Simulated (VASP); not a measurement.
A run of VASP 6.6.1:

The input INCAR:

```
ALGO = Normal
EDIFF = 1E-7
EDIFFG = -0.04
ENCUT = 500
GGA = PE
GGA_COMPAT = False
IBRION = 2
ISIF = 3
ISMEAR = 0
LASPH = True
LCHARG = False
LMAXMIX = 6
LREAL = False
LWAVE = False
NELM = 200
NELMIN = 4
NSW = 90
PREC = Accurate
SIGMA = 0.1
```

KPOINTS

```
k-points
0
Gamma
  6 6 4
```

POSCAR

```
PrMo2
1.0
    3.1182593300      0.0000000000      0.0000000000
    0.0000000000      3.1182593300      0.0000000000
    0.0000000000      0.0000000000      5.9409720900
Pr Mo
1 2
Direct
    0.0000000000      0.0000000000      0.0000000000
    0.5000000000      0.5000000000      0.7286017500
    0.5000000000      0.5000000000      0.2713982500
```

Potentials or basis: VASP PAW PBE potentials, release 64 (Pr_3, Mo_sv), 4f in core.

Run with:

```console
$ cat potpaw_PBE.64/Pr_3/POTCAR potpaw_PBE.64/Mo_sv/POTCAR > POTCAR
$ mpirun -np 1 vasp_std > vasp.out
```

Hardware: 1 thread of AMD EPYC 7R43 64-Core Processor (Zen 3) (shared host).

Question: How long does it take, and how much memory?

Answer: It took 13 min on 1 thread of AMD EPYC 7R43 64-Core Processor (Zen 3), with other jobs on the host, peak memory 0.16 GiB. Counts: scf iterations 248, k points 30, ion steps 23.
